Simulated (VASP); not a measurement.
# Be2CdTe3 (R-3m) in VASP: single point with PBE

Aim: the single point of Be2CdTe3 with PBE.

Program: VASP 6.6.1. These are calculated values, not measurements. Logs are shortened: lines on timing, memory, paths and dates and some standing lists are left out, and cuts for length are marked.

### 1 The cell of the first run

The structure is trigonal, space group R-3m (No. 166). The conventional cell has a = 5.256 Å, b = 5.256 Å, c = 21.527 Å, α = 90.00°, β = 90.00°, γ = 120.00°. Be (site symmetry 3m) has 5 Te at 2.26 to 3.05 Å within 3.1 Å. Within 4.2 Å of Cd (site symmetry -3m) lie 6 Te at 3.21 Å and 6 Be at 3.31 Å. Within 3.3 Å of Te (site symmetry 3m) lie 4 Be at 2.37 to 3.05 Å and 3 Cd at 3.21 Å. Within 3.0 Å of Te (site symmetry -3m) lie 2 Be at 2.26 Å.

The cell was generated, and may not be a known phase.

### 2 Single point, PBE

INCAR reads:

```
  ALGO = Normal
  EDIFF = 1E-6
  ENCUT = 600
  GGA = PE
  GGA_COMPAT = F
  ISIF = 2
  ISMEAR = 0
  LASPH = T
  LCHARG = F
  LREAL = F
  LWAVE = F
  NBANDS = 26
  NELM = 120
  PREC = Accurate
  SIGMA = 0.2
```

KPOINTS reads:

```
k-points
0
Gamma
  4 4 4
```

POSCAR reads:

```
Be2CdTe3
1.0
    2.6278134387      1.5171687945      7.1755966555
   -2.6278134387      1.5171687945      7.1755966555
    0.0000000000     -3.0343375941      7.1755966544
Be Cd Te
2 1 3
Direct
    0.3948386510      0.3948386510      0.3948386510
    0.6051613490      0.6051613490      0.6051613490
    0.0000000000      0.0000000000      0.0000000000
    0.7153738532      0.7153738532      0.7153738532
    0.2846261468      0.2846261468      0.2846261468
    0.5000000000      0.5000000000      0.5000000000
```

Potentials or basis: VASP PAW PBE potentials, release 64 (Be, Cd, Te).

On the command line:

```console
$ cat potpaw_PBE.64/Be/POTCAR potpaw_PBE.64/Cd/POTCAR potpaw_PBE.64/Te/POTCAR > POTCAR
$ mpirun -np 1 vasp_std > vasp.out
```

OUTCAR:

```text
EDIFF = 1E-6
   ENCUT = 600
   GGA = PE
   ISIF = 2
   ISMEAR = 0
   LASPH = T
   LREAL = F
   NELM = 120
   PREC = Accurate

 ion  position               nearest neighbor table
   1  0.395  0.395  0.395-   6 2.26   5 2.37
   2  0.605  0.605  0.605-   6 2.26   4 2.37
   3  0.000  0.000  0.000-   4 3.21   5 3.21   4 3.21   4 3.21   5 3.21   5 3.21
   4  0.715  0.715  0.715-   2 2.37   3 3.21   3 3.21   3 3.21
   5  0.285  0.285  0.285-   1 2.37   3 3.21   3 3.21   3 3.21
   6  0.500  0.500  0.500-   1 2.26   2 2.26

  LATTYP: Found a trigonal (rhomboedric) cell.
 ALAT       =     7.7907889191
 COS(alpha) =     0.7724608253

  Lattice vectors:

 A1 = (   2.6278134387,   1.5171687945,   7.1755966555)
 A2 = (  -2.6278134387,   1.5171687945,   7.1755966555)
 A3 = (   0.0000000000,  -3.0343375941,   7.1755966544)

Analysis of symmetry for initial positions (statically):
=====================================================================
 Subroutine PRICEL returns:
 Original cell was already a primitive cell.

 Routine SETGRP: Setting up the symmetry group for a
 trigonal (rhombohedral) supercell.

 Subroutine GETGRP returns: Found 12 space group operations
 (whereof 12 operations were pure point group operations)
 out of a pool of 12 trial point group operations.

The static configuration has the point symmetry D_3d.

Analysis of symmetry for dynamics (positions and initial velocities):
=====================================================================
 Subroutine PRICEL returns:
 Original cell was already a primitive cell.

 Routine SETGRP: Setting up the symmetry group for a
 trigonal (rhombohedral) supercell.

 Subroutine GETGRP returns: Found 12 space group operations
 (whereof 12 operations were pure point group operations)
 out of a pool of 12 trial point group operations.

The dynamic configuration has the point symmetry D_3d.

 Subroutine INISYM returns: Found 12 space group operations
 (whereof 12 operations are pure point group operations),
 and found     1 'primitive' translations

----------------------------------------------------------------------------------------

                                     Primitive cell

  volume of cell :     171.6476

  direct lattice vectors                    reciprocal lattice vectors
     2.627813439  1.517168795  7.175596655     0.190272259  0.109853740  0.046453744
    -2.627813439  1.517168795  7.175596655    -0.190272259  0.109853740  0.046453744
     0.000000000 -3.034337594  7.175596654     0.000000000 -0.219707480  0.046453744

  length of vectors
     7.790788919  7.790788919  7.790788919     0.224564751  0.224564751  0.224564751

  position of ions in fractional coordinates (direct lattice)
     0.394838651  0.394838651  0.394838651
     0.605161349  0.605161349  0.605161349
     0.000000000  0.000000000  0.000000000
     0.715373853  0.715373853  0.715373853
     0.284626147  0.284626147  0.284626147
     0.500000000  0.500000000  0.500000000

  ion indices of the primitive-cell ions
   primitive index   ion index
                 1           1
                 2           2
                 3           3
                 4           4
                 5           5
                 6           6

----------------------------------------------------------------------------------------

 KPOINTS: k-points

Automatic generation of k-mesh.
 Grid dimensions read from file:
 generate k-points for:    4    4    4

 Generating k-lattice:

  Cartesian coordinates                     Fractional coordinates (reciprocal lattice)
     0.047568065  0.027463435  0.011613436     0.250000000 -0.000000000  0.000000000
    -0.047568065  0.027463435  0.011613436    -0.000000000  0.250000000  0.000000000
     0.000000000 -0.054926870  0.011613436    -0.000000000 -0.000000000  0.250000000

  Length of vectors
     0.056141188  0.056141188  0.056141188

  Shift w.r.t. Gamma in fractional coordinates (k-lattice)
     0.000000000  0.000000000  0.000000000

 Subroutine IBZKPT returns following result:
 ===========================================

 Found     13 irreducible k-points:

 Following reciprocal coordinates:
            Coordinates               Weight
  0.000000  0.000000  0.000000      1.000000
  0.250000  0.000000  0.000000      6.000000
  0.500000  0.000000  0.000000      3.000000
  0.250000  0.250000  0.000000      6.000000
  0.500000  0.250000 -0.000000     12.000000
 -0.250000  0.250000  0.000000      6.000000
  0.500000  0.500000  0.000000      3.000000
  0.250000  0.250000  0.250000      2.000000
  0.500000  0.250000  0.250000      6.000000
 -0.250000  0.250000  0.250000      6.000000
  0.500000  0.500000  0.250000      6.000000
 -0.250000  0.500000  0.250000      6.000000
  0.500000  0.500000  0.500000      1.000000
   k-points           NKPTS =     13   k-points in BZ     NKDIM =     13   number of bands    NBANDS=     26
   number of dos      NEDOS =    301   number of ions     NIONS =      6
   total plane-waves  NPLWV = 262144
   dimension x,y,z NGX =    64 NGY =   64 NGZ =   64
   dimension x,y,z NGXF=   128 NGYF=  128 NGZF=  128
   ions per type =               2   1   3
   NGX,Y,Z   is equivalent  to a cutoff of  13.66, 13.66, 13.66 a.u.
   NGXF,Y,Z  is equivalent  to a cutoff of  27.31, 27.31, 27.31 a.u.
 SYSTEM =  unknown system
   PREC   = accura    normal or accurate (medium, high low for compatibility)
   ISTART =      0    job   : 0-new  1-cont  2-samecut
   ICHARG =      2    charge: 1-file 2-atom 10-const
   ISPIN  =      1    spin polarized calculation?
   LNONCOLLINEAR =      F non collinear calculations
   LSORBIT =      F    spin-orbit coupling
   LASPH  =      T    aspherical Exc in radial PAW
   ENCUT  =  600.0 eV  44.10 Ry    6.64 a.u.  15.56 15.56 15.56*2*pi/ulx,y,z
   NELM   =    120;   NELMIN=  2; NELMDL= -5     # of ELM steps
   EDIFF  = 0.1E-05   stopping-criterion for ELM
   LREAL  =      F    real-space projection
   EDIFFG = 0.1E-04   stopping-criterion for IOM
   NSW    =      0    number of steps for IOM
   IBRION =     -1    ionic relax: 0-MD 1-quasi-New 2-CG
   NFREE  =      0    steps in history (QN), initial steepest desc. (CG)
   ISIF   =      2    stress and relaxation
   ISYM   =      2    0-nonsym 1-usesym 2-fastsym
   POTIM  = 0.5000    time-step for ionic-motion
   TEBEG  =    0.0;   TEEND  =   0.0 temperature during run
   PSTRESS=    0.0 pullay stress
   NELECT =      34.0000    total number of electrons
   NUPDOWN=      -1.0000    fix difference up-down
   EMIN   =  10.00;   EMAX   =-10.00  energy-range for DOS
   EFERMI =   0.00;   METHOD = LEGACY
   ISMEAR =     0;   SIGMA  =   0.20  broadening in eV -4-tet -1-fermi 0-gaus
   EFERMI_NEDOS =   21; number of points for ismear=-14 and -15
   IALGO  =     38    algorithm
   IMIX   =      4    mixing-type and parameters
     AMIX     =   0.40;   BMIX     =  1.00
     AMIX_MAG =   1.60;   BMIX_MAG =  1.00
  volume/ion in A,a.u.               =      28.61       193.06
  Fermi-wavevector in a.u.,A,eV,Ry     =   0.954308  1.803381 12.390877  0.910704
  Thomas-Fermi vector in A             =   2.083043
   LORBIT       =      0    0 simple, 1 ext, 2 COOP (PROOUT), +10 PAW based schemes
   GGA     = PE    functional components
   LHFCALC =     F    Hartree Fock is set to
   AEXX    =    0.0000 exact exchange contribution
   IVDW    =     0    specifies the selected vdW correction
   LEPSILON=     F    determine dielectric tensor
   LRPA    =     F    only Hartree local field effects (RPA)
 non-spin polarized calculation
 Gauss-broadening in eV      SIGMA  =   0.20
  energy-cutoff  :      600.00
  volume of cell :      171.65
 maximum number of plane-waves:      5765
 NGX is ok and might be reduce to    64

 number of electron      34.0000000 magnetization

 Free energy of the ion-electron system (eV)
  ---------------------------------------------------
  ext. energy  EPLUGINS =         0.00000000
  ---------------------------------------------------
  free energy    TOTEN  =       -16.17171494 eV

  energy without entropy =      -16.13862064  energy(sigma->0) =      -16.15516779

 E-fermi :   3.5650     XC(G=0):  -8.5362

 val. band max:        3.5068425604   @ k =  -0.2500   0.2500   0.0000
 cond. band min:       3.6365926913   @ k =   0.5000   0.2500   0.2500
 fundamental gap:      0.1297501309
 Fermi energy:         3.5649814172

 k-point     1 :       0.0000    0.0000    0.0000
  band No.  band energies     occupation
      1      -8.7316      2.00000
      2      -6.9744      2.00000
      3      -6.8441      2.00000
      4      -5.1918      2.00000
      5      -5.1918      2.00000
      6      -5.0577      2.00000
[... 18 lines left out ...]
     25       7.9851      0.00000
     26       8.6867      0.00000

 k-point     2 :       0.2500    0.0000    0.0000
  band No.  band energies     occupation
      1      -8.4556      2.00000
      2      -7.1422      2.00000
      3      -6.9567      2.00000
      4      -5.1536      2.00000
      5      -5.0953      2.00000
      6      -5.0614      2.00000
[... 18 lines left out ...]
     25       8.7293      0.00000
     26       9.5210      0.00000

 k-point     3 :       0.5000    0.0000    0.0000
  band No.  band energies     occupation
      1      -7.9702      2.00000
      2      -7.5376      2.00000
      3      -7.0139      2.00000
      4      -5.1200      2.00000
      5      -5.1192      2.00000
      6      -5.0586      2.00000
[... 253 lines left out ...]
 k-point    12 :      -0.2500    0.5000    0.2500
  band No.  band energies     occupation
      1      -7.9734      2.00000
      2      -7.4846      2.00000
      3      -7.0804      2.00000
      4      -5.0951      2.00000
      5      -5.0825      2.00000
      6      -5.0661      2.00000
[... 18 lines left out ...]
     25       8.9583      0.00000
     26       9.3540      0.00000

 k-point    13 :       0.5000    0.5000    0.5000
  band No.  band energies     occupation
      1      -8.6339      2.00000
      2      -7.5086      2.00000
      3      -6.3865      2.00000
      4      -5.1921      2.00000
      5      -5.1921      2.00000
      6      -5.0579      2.00000
[... 18 lines left out ...]
     25       9.1079      0.00000
     26       9.3217      0.00000

------------------------ aborting loop because EDIFF is reached ----------------------------------------

  FORCE on cell =-STRESS in cart. coord.  units (eV):
  Direction    XX          YY          ZZ          XY          YZ          ZX
  --------------------------------------------------------------------------------------
  -------------------------------------------------------------------------------------
  Total        0.0657267      0.0657267      0.2776434      0.0000000     -0.0000000      0.0000000
  in kB        0.6135004      0.6135004      2.5915540      0.0000000     -0.0000000      0.0000000
  external PRESSURE =       1.2728516 kB  Pullay stress =       0.0000000 kB

 VOLUME and BASIS-vectors are now :
 -----------------------------------------------------------------------------
  energy-cutoff  :      600.00
  volume of cell :      171.65
      direct lattice vectors                 reciprocal lattice vectors
     2.627813439  1.517168795  7.175596655     0.190272259  0.109853740  0.046453744
    -2.627813439  1.517168795  7.175596655    -0.190272259  0.109853740  0.046453744
     0.000000000 -3.034337594  7.175596654     0.000000000 -0.219707480  0.046453744

 POSITION                                       TOTAL-FORCE (eV/Angst)
 -----------------------------------------------------------------------------------
      0.00000     -0.00000      8.49961         0.000000      0.000000     -0.005442
      0.00000     -0.00000     13.02718         0.000000     -0.000000      0.005442
      0.00000      0.00000      0.00000        -0.000000      0.000000     -0.000000
      0.00000     -0.00000     15.39970         0.000000     -0.000000      0.033252
      0.00000     -0.00000      6.12709         0.000000      0.000000     -0.033252
      0.00000     -0.00000     10.76339         0.000000      0.000000      0.000000
 -----------------------------------------------------------------------------------
    total drift:                               -0.000000     -0.000000     -0.000000

  FREE ENERGIE OF THE ION-ELECTRON SYSTEM (eV)
  ---------------------------------------------------
  free  energy   TOTEN  =       -16.1717149406 eV

  energy  without entropy=      -16.1386206368  energy(sigma->0) =      -16.15516779
```

Wall time 4.2 min (1 thread of Intel Xeon 8481C, shared host); peak memory 0.6 GiB.

What came out:

- Free energy: -16.1717 eV
- Pressure: 0.1 GPa
- Largest force: 0.033 eV/Å
- Band gap on the k mesh: zero (bands 17 and 18 overlap by 1.00 eV)

Forces on the atoms (eV/Å):
```
Be   0.000  0.000 -0.005
Be   0.000  0.000  0.005
Cd   0.000  0.000  0.000
Te   0.000  0.000  0.033
Te   0.000  0.000 -0.033
Te   0.000  0.000  0.000
```

Caveat: spin-orbit coupling is left out, which moves the levels of the heavy elements.

The gap in the log of VASP goes by the Fermi energy; the results here count the filled bands.